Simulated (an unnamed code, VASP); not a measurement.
# One calculation of O, two programs

INCAR

```
SYSTEM = O
PREC = Accurate
ENCUT = 520
EDIFF = 1E-7
ISMEAR = 0
SIGMA = 0.15
LREAL = .FALSE.
LASPH = .TRUE.
NELM = 80
ALGO = Normal
ISIF = 2
LWAVE = .FALSE.
LCHARG = .FALSE.
GGA = CA
NBANDS = 13
```

Contents of KPOINTS:

```
regular mesh
0
G
  22 22 22
  0 0 0
```

POSCAR

```
O
1.0
    0.0000000000      1.6015765926      3.7942500138
    1.5912372496      0.0000000000      3.7942500138
    1.5912372496      1.6015765926      0.0000000000
O
2
Direct
    0.0808467867      0.0808467867      0.9191532133
    0.9191532133      0.9191532133      0.0808467867
```

Input for the unnamed code:

```yaml
crystal:
  lattice:
    - [0.0, 1.6015765926, 3.7942500138]
    - [1.5912372496, 0.0, 3.7942500138]
    - [1.5912372496, 1.6015765926, 0.0]
  atoms:
    - { symbol: O, position: [0.0808467867, 0.0808467867, 0.9191532133] }
    - { symbol: O, position: [0.9191532133, 0.9191532133, 0.0808467867] }
basis:
  ecutwfc: 520.0
kpoints:
  mp_grid: { grid: [22, 22, 22] }
hamiltonian:
  xc: lda
scf:
  occupations: { method: gaussian, width: 0.15 }
output:
  forces: true
  stress: true
  eigenvalues: true
```

Change from the starting cell: volume 9.670 Å^3 an atom, stretch along c over the lengths across it, relative to the relaxed cell 1.0410.

Alike in both runs: task single point; functional LDA; k mesh 22 × 22 × 22; occupations gaussian, width 0.15 eV; no spin polarisation.

|  | VASP | unnamed code |
| --- | --- | --- |
| version | VASP 6.6.1 | unnamed code |
| potentials or method | VASP PAW LDA potentials, release 64 (O) | scalar-relativistic, plane waves, PAW |
| plane-wave cutoff (eV) | 520 | 520 |
| valence electrons in the cell | 12 | 12 |

```tsv
	VASP	unnamed code	unnamed code less VASP
gap on the k mesh at the Fermi level (eV)	none	none	-
pressure (GPa)	-0.8	-5.5	-4.66
traceless stress, the component that is largest in VASP (GPa)	-8.15	-17.79	-9.646
rms of the force components (eV/Å)	0.441	1.287	+0.8454
```

LDA's correlation is that of Perdew and Zunger in VASP and of Perdew and Wang (1992) in the unnamed code. Atom by atom the forces differ by 0.845 eV/Å (rms over components). A gap of «none» marks a metal or a gap that the smearing closes.

Noted on VASP's run: the standard files for N, O and F lose accuracy on very short bonds; spin is off for a triplet molecule.

How long it took:

- unnamed code: 16 s of wall time on 1 thread of an AMD EPYC 7R43 (Zen 3), started by `dft run input.yaml --threads 1 --pin off --max-ram 2048MiB --backend cpu --events-out ev --progress --plain --runs-dir out`.

Each time is that of a single run on a shared host, so it is rough. A time includes anything else that the run computed. The unnamed code was a development build.
